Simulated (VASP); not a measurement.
# InAs (P1) in VASP: single point with PBE

Aim: the single point of InAs with PBE.

Program: VASP 6.6.1. These are calculated values, not measurements. Logs are shortened: lines on timing, memory, paths and dates and some standing lists are left out, and cuts for length are marked.

### Step 1. The cell of the first run

The typed cell holds 16 atoms: a = 7.073 Å, b = 7.073 Å, c = 7.073 Å, α = 90.00°, β = 90.00°, γ = 90.00°.

### Step 2. Single point, PBE

Input file INCAR:

```
PREC = Accurate
ENCUT = 520
EDIFF = 1E-6
ISMEAR = -1
SIGMA = 0.039
LREAL = Auto
LASPH = True
NELM = 80
ALGO = Normal
ISIF = 2
LWAVE = False
LCHARG = False
GGA = PE
NBANDS = 86
```

Input file KPOINTS:

```
Automatic mesh
0
Gamma
  2 2 2
```

Input file POSCAR:

```
InAs
1.0
    7.0730821581      0.0000000000      0.0000000000
    0.0000000000      7.0730821581      0.0000000000
    0.0000000000      0.0000000000      7.0730821581
In As
8 8
Direct
   -0.0009496567      0.0048694472      0.0047857496
   -0.0128631335     -0.0099332934      0.5042066415
   -0.0227233328      0.5139923330     -0.0028233802
   -0.0064482497      0.4961630477      0.5024683611
    0.5321165393     -0.0079586238      0.0098047780
    0.5149600865      0.0043391268      0.4893624763
    0.4999311362      0.4951263002     -0.0021632719
    0.5093373609      0.4996958781      0.4917345681
    0.2546712960      0.2431854970      0.2457536843
    0.2559515017      0.2542660978      0.7495558346
    0.2333111596      0.7531658591      0.2637845791
    0.2624826007      0.7583617552      0.7460924222
    0.7351936375      0.2417558515      0.2628738022
    0.7266407890      0.2468246460      0.7390558858
    0.7595171214      0.7570996463      0.2485339433
    0.7517565725      0.7510194115      0.7483717680
```

Potentials or basis: VASP PAW PBE potentials, release 64 (In_d, As).

Run with:

```sh
$ cat potpaw_PBE.64/In_d/POTCAR potpaw_PBE.64/As/POTCAR > POTCAR
$ mpirun -np 1 vasp_std > vasp.out
```

OUTCAR:

```text
PREC = Accurate
   ENCUT = 520
   EDIFF = 1E-6
   ISMEAR = -1
   LREAL = Auto
   LASPH = True
   NELM = 80
   ISIF = 2
   GGA = PE

 ion  position               nearest neighbor table
   1  0.999  0.005  0.005-  15 2.99   9 3.00  11 3.04  16 3.09  13 3.10  10 3.11  12 3.14  14 3.19
                             5 3.30   3 3.48   2 3.54   2 3.54   3 3.60   5 3.77
   2  0.987  0.990  0.504-  15 2.93  16 2.93  11 2.95  13 3.04  12 3.07  14 3.07  10 3.18   9 3.18
                             6 3.34   4 3.49   1 3.54   1 3.54   4 3.58   6 3.74
   3  0.977  0.514  0.997-  16 2.91  15 2.91  11 3.11  14 3.17  13 3.19  12 3.20  10 3.21   9 3.26
                             7 3.38   1 3.48   4 3.50   4 3.58   1 3.60   7 3.70
   4  0.994  0.496  0.502-  11 3.01  16 3.03  15 3.06  10 3.07  13 3.07  14 3.08   9 3.15  12 3.17
                             8 3.43   2 3.49   3 3.50   3 3.58   2 3.58   8 3.65
   5  0.532  0.992  0.010-  15 2.86  13 2.90  16 2.96  14 2.97   9 3.13  12 3.14  11 3.25  10 3.26
                             1 3.30   6 3.40   7 3.52   7 3.57   6 3.68   1 3.77
   6  0.515  0.004  0.489-  13 2.80  14 2.88  15 2.99   9 3.04  16 3.06  12 3.08  11 3.11  10 3.14
                             2 3.34   5 3.40   8 3.50   8 3.57   5 3.68   2 3.74
   7  0.500  0.495  0.998-  10 2.99  14 3.00   9 3.04  12 3.08  13 3.08  16 3.09  15 3.15  11 3.23
                             3 3.38   8 3.49   5 3.52   5 3.57   8 3.58   3 3.70
   8  0.509  0.500  0.492-  13 2.92  14 2.94  16 3.07  15 3.07  10 3.09   9 3.09  11 3.10  12 3.10
                             4 3.43   7 3.49   6 3.50   6 3.57   7 3.58   4 3.65
   9  0.255  0.243  0.246-   1 3.00   6 3.04   7 3.04   8 3.09   5 3.13   4 3.15   2 3.18   3 3.26

  10  0.256  0.254  0.750-   7 2.99   4 3.07   8 3.09   1 3.11   6 3.14   2 3.18   3 3.21   5 3.26

  11  0.233  0.753  0.264-   2 2.95   4 3.01   1 3.04   8 3.10   6 3.11   3 3.11   7 3.23   5 3.25

  12  0.262  0.758  0.746-   2 3.07   7 3.08   6 3.08   8 3.10   5 3.14   1 3.14   4 3.17   3 3.20

  13  0.735  0.242  0.263-   6 2.80   5 2.90   8 2.92   2 3.04   4 3.07   7 3.08   1 3.10   3 3.19

  14  0.727  0.247  0.739-   6 2.88   8 2.94   5 2.97   7 3.00   2 3.07   4 3.08   3 3.17   1 3.19

  15  0.760  0.757  0.249-   5 2.86   3 2.91   2 2.93   1 2.99   6 2.99   4 3.06   8 3.07   7 3.15

  16  0.752  0.751  0.748-   3 2.91   2 2.93   5 2.96   4 3.03   6 3.06   8 3.07   7 3.09   1 3.09

  LATTYP: Found a simple cubic cell.
 ALAT       =     7.0730821581

  Lattice vectors:

 A1 = (   7.0730821581,   0.0000000000,   0.0000000000)
 A2 = (   0.0000000000,   7.0730821581,   0.0000000000)
 A3 = (   0.0000000000,   0.0000000000,   7.0730821581)

Analysis of symmetry for initial positions (statically):
=====================================================================
 Subroutine PRICEL returns:
 Original cell was already a primitive cell.

 Routine SETGRP: Setting up the symmetry group for a
 simple cubic supercell.

 Subroutine GETGRP returns: Found  1 space group operations
 (whereof  1 operations were pure point group operations)
 out of a pool of 48 trial point group operations.

The static configuration has the point symmetry C_1 .

Analysis of symmetry for dynamics (positions and initial velocities):
=====================================================================
 Subroutine PRICEL returns:
 Original cell was already a primitive cell.

 Routine SETGRP: Setting up the symmetry group for a
 simple cubic supercell.

 Subroutine GETGRP returns: Found  1 space group operations
 (whereof  1 operations were pure point group operations)
 out of a pool of 48 trial point group operations.

The dynamic configuration has the point symmetry C_1 .

 Subroutine INISYM returns: Found  1 space group operations
 (whereof  1 operations are pure point group operations),
 and found     1 'primitive' translations

----------------------------------------------------------------------------------------

                                     Primitive cell

  volume of cell :     353.8556

  direct lattice vectors                    reciprocal lattice vectors
     7.073082158  0.000000000  0.000000000     0.141381081  0.000000000  0.000000000
     0.000000000  7.073082158  0.000000000     0.000000000  0.141381081  0.000000000
     0.000000000  0.000000000  7.073082158     0.000000000  0.000000000  0.141381081

  length of vectors
     7.073082158  7.073082158  7.073082158     0.141381081  0.141381081  0.141381081

  position of ions in fractional coordinates (direct lattice)
     0.999050343  0.004869447  0.004785750
     0.987136867  0.990066707  0.504206641
     0.977276667  0.513992333  0.997176620
     0.993551750  0.496163048  0.502468361
     0.532116539  0.992041376  0.009804778
     0.514960086  0.004339127  0.489362476
[... 8 lines left out ...]
     0.759517121  0.757099646  0.248533943
     0.751756572  0.751019412  0.748371768

  ion indices of the primitive-cell ions
   primitive index   ion index
                 1           1
                 2           2
                 3           3
                 4           4
                 5           5
                 6           6
[... 8 lines left out ...]
                15          15
                16          16

----------------------------------------------------------------------------------------

 KPOINTS: Automatic mesh

Automatic generation of k-mesh.
 Grid dimensions read from file:
 generate k-points for:    2    2    2

 Generating k-lattice:

  Cartesian coordinates                     Fractional coordinates (reciprocal lattice)
     0.070690540  0.000000000  0.000000000     0.500000000  0.000000000  0.000000000
     0.000000000  0.070690540  0.000000000     0.000000000  0.500000000  0.000000000
     0.000000000  0.000000000  0.070690540     0.000000000  0.000000000  0.500000000

  Length of vectors
     0.070690540  0.070690540  0.070690540

  Shift w.r.t. Gamma in fractional coordinates (k-lattice)
     0.000000000  0.000000000  0.000000000

 Subroutine IBZKPT returns following result:
 ===========================================

 Found      8 irreducible k-points:

 Following reciprocal coordinates:
            Coordinates               Weight
  0.000000  0.000000  0.000000      1.000000
  0.500000  0.000000  0.000000      1.000000
  0.000000  0.500000  0.000000      1.000000
  0.000000  0.000000  0.500000      1.000000
  0.500000  0.500000  0.000000      1.000000
  0.000000  0.500000  0.500000      1.000000
  0.500000  0.000000  0.500000      1.000000
  0.500000  0.500000  0.500000      1.000000
   k-points           NKPTS =      8   k-points in BZ     NKDIM =      8   number of bands    NBANDS=     86
   number of dos      NEDOS =    301   number of ions     NIONS =     16
   total plane-waves  NPLWV = 157464
   dimension x,y,z NGX =    54 NGY =   54 NGZ =   54
   dimension x,y,z NGXF=   108 NGYF=  108 NGZF=  108
   ions per type =               8   8
   NGX,Y,Z   is equivalent  to a cutoff of  12.69, 12.69, 12.69 a.u.
   NGXF,Y,Z  is equivalent  to a cutoff of  25.38, 25.38, 25.38 a.u.
 SYSTEM =  unknown system
   PREC   = accura    normal or accurate (medium, high low for compatibility)
   ISTART =      0    job   : 0-new  1-cont  2-samecut
   ICHARG =      2    charge: 1-file 2-atom 10-const
   ISPIN  =      1    spin polarized calculation?
   LNONCOLLINEAR =      F non collinear calculations
   LSORBIT =      F    spin-orbit coupling
   LASPH  =      T    aspherical Exc in radial PAW
   ENCUT  =  520.0 eV  38.22 Ry    6.18 a.u.  13.15 13.15 13.15*2*pi/ulx,y,z
   NELM   =     80;   NELMIN=  2; NELMDL= -5     # of ELM steps
   EDIFF  = 0.1E-05   stopping-criterion for ELM
   LREAL  =      T    real-space projection
   EDIFFG = 0.1E-04   stopping-criterion for IOM
   NSW    =      0    number of steps for IOM
   IBRION =     -1    ionic relax: 0-MD 1-quasi-New 2-CG
   NFREE  =      0    steps in history (QN), initial steepest desc. (CG)
   ISIF   =      2    stress and relaxation
   ISYM   =      2    0-nonsym 1-usesym 2-fastsym
   POTIM  = 0.5000    time-step for ionic-motion
   TEBEG  =    0.0;   TEEND  =   0.0 temperature during run
   PSTRESS=    0.0 pullay stress
   NELECT =     144.0000    total number of electrons
   NUPDOWN=      -1.0000    fix difference up-down
   EMIN   =  10.00;   EMAX   =-10.00  energy-range for DOS
   EFERMI =   0.00;   METHOD = LEGACY
   ISMEAR =    -1;   SIGMA  =   0.04  broadening in eV -4-tet -1-fermi 0-gaus
   EFERMI_NEDOS =   21; number of points for ismear=-14 and -15
   IALGO  =     38    algorithm
   IMIX   =      4    mixing-type and parameters
     AMIX     =   0.40;   BMIX     =  1.00
     AMIX_MAG =   1.60;   BMIX_MAG =  1.00
  volume/ion in A,a.u.               =      22.12       149.25
  Fermi-wavevector in a.u.,A,eV,Ry     =   1.213166  2.292552 20.024676  1.471772
  Thomas-Fermi vector in A             =   2.348627
   LORBIT       =      0    0 simple, 1 ext, 2 COOP (PROOUT), +10 PAW based schemes
   GGA     = PE    functional components
   LHFCALC =     F    Hartree Fock is set to
   AEXX    =    0.0000 exact exchange contribution
   IVDW    =     0    specifies the selected vdW correction
   LEPSILON=     F    determine dielectric tensor
   LRPA    =     F    only Hartree local field effects (RPA)
 non-spin polarized calculation
  energy-cutoff  :      520.00
  volume of cell :      353.86
 maximum number of plane-waves:      9568
 NGX is ok and might be reduce to    54
   NGX = 27   NGY = 27   NGZ = 27

 number of electron     144.0000000 magnetization

 Free energy of the ion-electron system (eV)
  ---------------------------------------------------
  ext. energy  EPLUGINS =         0.00000000
  ---------------------------------------------------
  free energy    TOTEN  =       -54.40131042 eV

  energy without entropy =      -54.34344465  energy(sigma->0) =      -54.37237753

 E-fermi :   6.9999     XC(G=0): -10.5682

 val. band max:        6.9755618751   @ k =   0.0000   0.0000   0.5000
 cond. band min:       7.0205639830   @ k =   0.0000   0.5000   0.0000
 fundamental gap:      0.0450021079
 Fermi energy:         6.9999061615

 k-point     1 :       0.0000    0.0000    0.0000
  band No.  band energies     occupation
      1      -7.5099      2.00000
      2      -7.4973      2.00000
      3      -7.4920      2.00000
      4      -7.3965      2.00000
      5      -7.3850      2.00000
      6      -7.3526      2.00000
[... 76 lines left out ...]
     83       9.2417      0.00000
     84      10.3163      0.00000

 k-point     2 :       0.5000    0.0000    0.0000
  band No.  band energies     occupation
      1      -7.4689      2.00000
      2      -7.4322      2.00000
      3      -7.4272      2.00000
      4      -7.3819      2.00000
      5      -7.3785      2.00000
      6      -7.3538      2.00000
[... 511 lines left out ...]
     83       9.1819      0.00000
     84       9.2489      0.00000

 k-point     8 :       0.5000    0.5000    0.5000
  band No.  band energies     occupation
      1      -7.3951      2.00000
      2      -7.3743      2.00000
      3      -7.3552      2.00000
      4      -7.3275      2.00000
      5      -7.3153      2.00000
      6      -7.3036      2.00000
[... 76 lines left out ...]
     83      10.8973      0.00000
     84      10.9301      0.00000
 [bands above 84 left out]

------------------------ aborting loop because EDIFF is reached ----------------------------------------

  FORCE on cell =-STRESS in cart. coord.  units (eV):
  Direction    XX          YY          ZZ          XY          YZ          ZX
  --------------------------------------------------------------------------------------
  -------------------------------------------------------------------------------------
  Total        5.3900321      6.8707563      7.1805542      0.3119840     -0.0196629     -0.1848157
  in kB       24.4048324     31.1092125     32.5119066      1.4125922     -0.0890289     -0.8368033
  external PRESSURE =      29.3419838 kB  Pullay stress =       0.0000000 kB

 VOLUME and BASIS-vectors are now :
 -----------------------------------------------------------------------------
  energy-cutoff  :      520.00
  volume of cell :      353.86
      direct lattice vectors                 reciprocal lattice vectors
     7.073082158  0.000000000  0.000000000     0.141381081  0.000000000  0.000000000
     0.000000000  7.073082158  0.000000000     0.000000000  0.141381081  0.000000000
     0.000000000  0.000000000  7.073082158     0.000000000  0.000000000  0.141381081

 POSITION                                       TOTAL-FORCE (eV/Angst)
 -----------------------------------------------------------------------------------
      7.06637      0.03444      0.03385         0.351993      0.198407     -0.180995
      6.98210      7.00282      3.56629         0.433858      0.284921      0.136121
      6.91236      3.63551      7.05311         0.399810     -0.319841      0.012155
      7.02747      3.50940      3.55400         0.285464     -0.183778     -0.006774
      3.76370      7.01679      0.06935        -0.710263     -0.044341     -0.334034
      3.64235      0.03069      3.46130        -0.755421     -0.345282      0.333275
[... 8 lines left out ...]
      5.37213      5.35503      1.75790        -0.217674     -0.149348      0.054443
      5.31724      5.31202      5.29329         0.034141     -0.044138     -0.232404
 -----------------------------------------------------------------------------------
    total drift:                                0.022581     -0.005774      0.010054

  FREE ENERGIE OF THE ION-ELECTRON SYSTEM (eV)
  ---------------------------------------------------
  free  energy   TOTEN  =       -54.4013104195 eV

  energy  without entropy=      -54.3434446503  energy(sigma->0) =      -54.37237753
```

It took 6.7 min on 1 thread of Intel Xeon Platinum 8259CL at 2.50GHz (Skylake/Cascade Lake), shared host; peak memory 0.45 GiB.

Results:

```
Free energy            : -54.4013 eV
Pressure               : 2.9 GPa
Largest force          : 0.895 eV/Å
Band gap on the k mesh : zero (band 72 reaches 7.89 eV, above the bottom of band 73 at 6.97 eV)
```

Forces in eV/Å, atoms in the order of the input:
```
In   0.352  0.198 -0.181
In   0.434  0.285  0.136
In   0.400 -0.320  0.012
In   0.285 -0.184 -0.007
In  -0.710 -0.044 -0.334
In  -0.755 -0.345  0.333
In  -0.306  0.114  0.093
In  -0.335  0.308  0.008
As  -0.028 -0.069 -0.050
As  -0.029 -0.068 -0.093
As   0.169 -0.089  0.160
As   0.317  0.199  0.018
As   0.355  0.308 -0.031
As   0.035 -0.099  0.114
As  -0.218 -0.149  0.054
As   0.034 -0.044 -0.232
```

Stress tensor (GPa, compression positive):
```
 2.44  0.14 -0.08
 0.14  3.11 -0.01
-0.08 -0.01  3.25
```

Caveat: the k points lie up to 0.44 Å⁻¹ apart; spin-orbit coupling is left out, which moves the levels of the heavy elements.
